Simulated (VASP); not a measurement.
# YN (Fm-3m) in VASP: further runs, part 2 of 2

VASP 6.6.1. The steps go on from the part before.

## 3. Single point, PBEsol+D3(BJ)

This run uses another cell than the first one, of 14.00 Å³/atom, 1.085 times its volume.

The input, INCAR:

```
SYSTEM = YN
PREC = Accurate ; ENCUT = 600
EDIFF = 1E-6 ; ISMEAR = -1
SIGMA = 0.05 ; LREAL = .FALSE.
LASPH = .TRUE. ; NELM = 120
ALGO = Normal ; ISIF = 2
LWAVE = .FALSE. ; LCHARG = .TRUE.
GGA = PS ; IVDW = 12
LELF = .TRUE. ; LVHAR = .TRUE.
NBANDS = 15 ; GGA_COMPAT = .FALSE.
```

The input, KPOINTS:

```
regular mesh
0
G
  9 9 9
  0 0 0
```

The input, POSCAR:

```
YN
1.0
    0.0000000000      2.4102600393      2.4102600393
    2.4102600393      0.0000000000      2.4102600393
    2.4102600393      2.4102600393      0.0000000000
Y N
1 1
Direct
    0.0000000000      0.0000000000      0.0000000000
    0.5000000000      0.5000000000      0.5000000000
```

Potentials or basis: VASP PAW PBE potentials, release 64 (Y_sv, N).

Run with:

```sh
> cat potpaw_PBE.64/Y_sv/POTCAR potpaw_PBE.64/N/POTCAR > POTCAR
> mpirun -np 1 vasp_std > vasp.out
```

OUTCAR:

```text
SYSTEM = YN
   PREC = Accurate
   ENCUT = 600
   EDIFF = 1E-6
   ISMEAR = -1
   LREAL = .FALSE.
   LASPH = .TRUE.
   NELM = 120
   ISIF = 2
   GGA = PS
   IVDW = 12
 IVDW          = 12

 ion  position               nearest neighbor table
   1  0.000  0.000  0.000-   2 2.41   2 2.41   2 2.41   2 2.41   2 2.41   2 2.41
   2  0.500  0.500  0.500-   1 2.41   1 2.41   1 2.41   1 2.41   1 2.41   1 2.41

  LATTYP: Found a face centered cubic cell.
 ALAT       =     4.8205200786

  Lattice vectors:

 A1 = (   0.0000000000,   2.4102600393,   2.4102600393)
 A2 = (   2.4102600393,   0.0000000000,   2.4102600393)
 A3 = (   2.4102600393,   2.4102600393,   0.0000000000)

Analysis of symmetry for initial positions (statically):
=====================================================================
 Subroutine PRICEL returns:
 Original cell was already a primitive cell.

 Routine SETGRP: Setting up the symmetry group for a
 face centered cubic supercell.

 Subroutine GETGRP returns: Found 48 space group operations
 (whereof 48 operations were pure point group operations)
 out of a pool of 48 trial point group operations.

The static configuration has the point symmetry O_h .
[... 175 lines left out ...]
      7       4.2615      1.23751
      8       4.2615      1.23751
      9       7.4180      0.00000
     10       7.4180      0.00000
     11       7.4180      0.00000
     12       8.7301      0.00000
     13       9.5337      0.00000
     14       9.5337      0.00000
[... 401 lines left out ...]
      2     -16.8629      2.00000
      3     -16.2513      2.00000
      4     -16.2513      2.00000
      5      -8.2336      2.00000
      6       2.6658      2.00000
      7       3.8884      1.99929
      8       3.8884      1.99929
      9       4.3542      0.40557
     10      11.3247      0.00000
     11      11.8041      0.00000
     12      12.4622      0.00000
     13      12.4622      0.00000
     14      14.7881      0.00000
     15      16.5767      0.00000

 [... further k-points ...]

------------------------ aborting loop because EDIFF is reached ----------------------------------------

 Edisp (eV)   -0.68041

 E8    (eV) :    -0.4758

  FORCE on cell =-STRESS in cart. coord.  units (eV):
  Direction    XX          YY          ZZ          XY          YZ          ZX
  --------------------------------------------------------------------------------------
  -------------------------------------------------------------------------------------
  Total      -0.04221    -0.04221    -0.04221    -0.00000     0.00000    -0.00000
  in kB      -2.41487    -2.41487    -2.41487    -0.00000     0.00000    -0.00000
  external pressure =       -2.41 kB  Pullay stress =        0.00 kB

 VOLUME and BASIS-vectors are now :
 -----------------------------------------------------------------------------
  energy-cutoff  :      600.00
  volume of cell :       28.00
      direct lattice vectors                 reciprocal lattice vectors
     0.000000000  2.410260039  2.410260039    -0.207446496  0.207446496  0.207446496
     2.410260039  0.000000000  2.410260039     0.207446496 -0.207446496  0.207446496
     2.410260039  2.410260039  0.000000000     0.207446496  0.207446496 -0.207446496

 POSITION                                       TOTAL-FORCE (eV/Angst)
 -----------------------------------------------------------------------------------
      0.00000      0.00000      0.00000         0.000000      0.000000     -0.000000
      2.41026      2.41026      2.41026         0.000000      0.000000      0.000000
 -----------------------------------------------------------------------------------
    total drift:                                0.000000      0.000000      0.000000

  FREE ENERGIE OF THE ION-ELECTRON SYSTEM (eV)
  ---------------------------------------------------
  free  energy   TOTEN  =       -19.8049796742 eV

  energy  without entropy=      -19.8042255995  energy(sigma->0) =      -19.80460264
```

OSZICAR:

```text
N       E                     dE             d eps       ncg     rms          rms(c)
DAV:   1     0.587523817516E+02    0.58752E+02   -0.93409E+03  1050   0.121E+03
DAV:   2    -0.191387315398E+02   -0.77891E+02   -0.70521E+02  1452   0.251E+02
DAV:   3    -0.224429330492E+02   -0.33042E+01   -0.32800E+01  1326   0.443E+01
DAV:   4    -0.224988359091E+02   -0.55903E-01   -0.55894E-01  1248   0.569E+00
DAV:   5    -0.224996267332E+02   -0.79082E-03   -0.79082E-03  1281   0.568E-01    0.348E+01
DAV:   6    -0.193752461925E+02    0.31244E+01   -0.76027E+00  1204   0.245E+01    0.353E+01
DAV:   7    -0.191612787361E+02    0.21397E+00   -0.53892E-01  1324   0.649E+00    0.251E+01
DAV:   8    -0.191436255866E+02    0.17653E-01   -0.23688E-01  1571   0.425E+00    0.926E+00
DAV:   9    -0.191242173675E+02    0.19408E-01   -0.29290E-02  1407   0.175E+00    0.163E+00
DAV:  10    -0.191246005957E+02   -0.38323E-03   -0.34789E-03  1141   0.530E-01    0.346E-01
DAV:  11    -0.191245753117E+02    0.25284E-04   -0.19636E-04  1345   0.121E-01    0.280E-01
DAV:  12    -0.191245663493E+02    0.89624E-05   -0.15418E-05  1386   0.335E-02    0.871E-02
DAV:  13    -0.191245671541E+02   -0.80488E-06   -0.76519E-07   785   0.922E-03
   1 F= -.19804980E+02 E0= -.19804603E+02  d E =-.754075E-03
```

stdout:

```text
POSCAR found type information on POSCAR Y N
 POSCAR found :  2 types and       2 ions
 scaLAPACK will be used
 -----------------------------------------------------------------------------
|                                                                             |
|                                                                             |
|     You enforced a specific xc type in the INCAR file but a different       |
|     I HOPE YOU KNOW WHAT YOU ARE DOING!                                     |
|                                                                             |
 -----------------------------------------------------------------------------

 LDA part: xc-table for (Slater+PW92), standard interpolation
 POSCAR, INCAR and KPOINTS ok, starting setup
 FFT: planning ... GRIDC
 FFT: planning ... GRID_SOFT
 FFT: planning ... GRID
 WAVECAR not read
 entering main loop
```

It took 11 s on 1 thread of Intel Xeon 6975P-C (Granite Rapids), shared host; peak memory 0.19 GiB.

Results:

* Free energy: -19.8050 eV
* Pressure: -0.2 GPa
* Band gap on the k mesh: 0.09 eV, indirect (least direct gap 0.47 eV)
* Dispersion energy per atom: -0.340 eV

Caveat: the PAW data sets were made with another functional, which shifts forces and pressure a little. A k mesh can miss the band edges.

## 4. Single point, PBE

This run uses another cell than the first one, of 14.50 Å³/atom, 1.124 times its volume.

The input, INCAR:

```
SYSTEM = YN
PREC     = Accurate       ! precision mode
ENCUT    = 600            ! plane-wave cutoff, eV
EDIFF    = 1E-6           ! SCF threshold, eV
ISMEAR   = 0              ! smearing method
SIGMA    = 0.013000000000000001 ! smearing width, eV
LREAL    = .FALSE.        ! projectors in reciprocal space
LASPH    = .TRUE.         ! aspherical terms in the spheres
NELM     = 120            ! most SCF steps
ALGO     = Normal         ! electronic algorithm
ISIF     = 2              ! what is computed and relaxed
LWAVE    = .FALSE.        ! write WAVECAR
LCHARG   = .FALSE.        ! write CHGCAR
GGA      = PE             ! functional
NBANDS   = 15             ! bands
GGA_COMPAT= .FALSE.
```

KPOINTS is that of step 3.

The input, POSCAR:

```
YN
1.0
    0.0000000000      2.4385000000      2.4385000000
    2.4385000000      0.0000000000      2.4385000000
    2.4385000000      2.4385000000      0.0000000000
Y N
1 1
Direct
    0.0000000000      0.0000000000      0.0000000000
    0.5000000000      0.5000000000      0.5000000000
```

Run with:

```sh
> cat potpaw_PBE.64/Y_sv/POTCAR potpaw_PBE.64/N/POTCAR > POTCAR
> mpirun -np 1 vasp_std > vasp.out
```

Wall time 11 s (1 thread of Intel Xeon 6975P-C (Granite Rapids), shared host); peak memory 0.18 GiB.

Results (log left out):

```
Free energy            : -18.2254 eV
Pressure               : 2.7 GPa
Band gap on the k mesh : 0.23 eV, indirect (least direct gap 0.64 eV)
```

Levels at points of the mesh, in eV from the valence-band top:
| k point | band 4 | band 5 | band 6 | band 7 | band 8 | band 9 | band 10 | band 11 | band 12 | band 13 |
| --- | --- | --- | --- | --- | --- | --- | --- | --- | --- | --- |
| (0.00, 0.00, 0.00) | -20.44 | -12.93 | 0.00 | 0.00 | 0.00 | 3.15 | 3.15 | 3.15 | 4.22 | 5.15 |

## 5. Single point, PBE

This run uses another cell than the first one, of 14.50 Å³/atom, 1.124 times its volume.

The input, INCAR:

```
SYSTEM = YN
ALGO = Normal
EDIFF = 1E-6
ENCUT = 600
GGA = PE
GGA_COMPAT = .False.
ISIF = 2
ISMEAR = 0
LASPH = .True.
LCHARG = .True.
LELF = .True.
LREAL = .False.
LVHAR = .True.
LWAVE = .False.
NBANDS = 15
NELM = 120
PREC = Accurate
SIGMA = 0.014
```

The input, KPOINTS:

```
k-points
0
Gamma
  9 9 9
  0 0 0
```

POSCAR is that of step 4.

Run with:

```sh
> cat potpaw_PBE.64/Y_sv/POTCAR potpaw_PBE.64/N/POTCAR > POTCAR
> mpirun -np 1 vasp_std > vasp.out
```

It took 13 s on 1 thread of Intel Xeon 6975P-C (Granite Rapids), shared host; peak memory 0.18 GiB.

The run converged. Its results:

```yaml
Free_energy: -18.2254 eV
Pressure: 2.7 GPa
Band_gap_on_the_k_mesh: 0.23 eV, indirect (least direct gap 0.64 eV)
```

Levels at points of the mesh, in eV from the valence-band top:
```csv
k point,band 6,band 7,band 8,band 9,band 10,band 11
"(0.00, 0.00, 0.00)",0.00,0.00,0.00,3.15,3.15,3.15
```

A k mesh can miss the band edges.

## 6. Single point, PBE

This run uses another cell than the first one, of 14.50 Å³/atom, 1.124 times its volume.

The input, INCAR:

```
SYSTEM = YN
ALGO = Normal
EDIFF = 1E-6
ENCUT = 600
GGA = PE
GGA_COMPAT = .False.
ISIF = 2
ISMEAR = 0
LASPH = .True.
LCHARG = .False.
LREAL = .False.
LWAVE = .False.
NBANDS = 15
NELM = 120
PREC = Accurate
SIGMA = 0.015
```

KPOINTS is that of step 5.

POSCAR is that of step 5.

Potentials or basis: VASP PAW PBE potentials, release 64 (Y_sv, N).

Run with:

```sh
> cat potpaw_PBE.64/Y_sv/POTCAR potpaw_PBE.64/N/POTCAR > POTCAR
> mpirun -np 1 vasp_std > vasp.out
```

Run time: 11 s. Hardware: 1 thread of Intel Xeon 6975P-C (Granite Rapids), shared host; peak memory 0.18 GiB.

The run converged. Its results:

- Free energy: -18.2254 eV
- Pressure: 2.7 GPa
- Band gap on the k mesh: 0.23 eV, indirect (least direct gap 0.64 eV)

Levels at points of the mesh, in eV from the valence-band top:
```csv
k point,band 5,band 6,band 7,band 8,band 9,band 10,band 11,band 12
"(0.00, 0.00, 0.00)",-12.93,0.00,0.00,0.00,3.15,3.15,3.15,4.22
```

A k mesh can miss the band edges.

## 7. Summary

| level | cell | smearing | gap on the mesh (eV) | pressure (GPa) |
| --- | --- | --- | --- | --- |
| RPBE+D3(BJ) | a = 3.317 Å, angles 60.0°, 2 atoms | fermi-dirac 0.05 eV | 0.05 | -0.4 |
| PBEsol+D3(BJ) | a = 3.409 Å, angles 60.0°, 2 atoms | fermi-dirac 0.05 eV | 0.09 | -0.2 |
| PBE | a = 3.449 Å, angles 60.0°, 2 atoms | gaussian 0.013 eV | 0.23 | 2.7 |
| PBE | a = 3.449 Å, angles 60.0°, 2 atoms | gaussian 0.014 eV | 0.23 | 2.7 |
| PBE | a = 3.449 Å, angles 60.0°, 2 atoms | gaussian 0.015 eV | 0.23 | 2.7 |

Alike in all rows: task single point; potentials or basis VASP PAW PBE potentials, release 64 (Y_sv, N); no spin polarisation; k mesh 9 × 9 × 9; cutoff (eV) 600.

Caveats: the PAW data sets were made with another functional, which shifts forces and pressure a little (some runs).

Absolute energies hang on the potentials; compare differences alone.
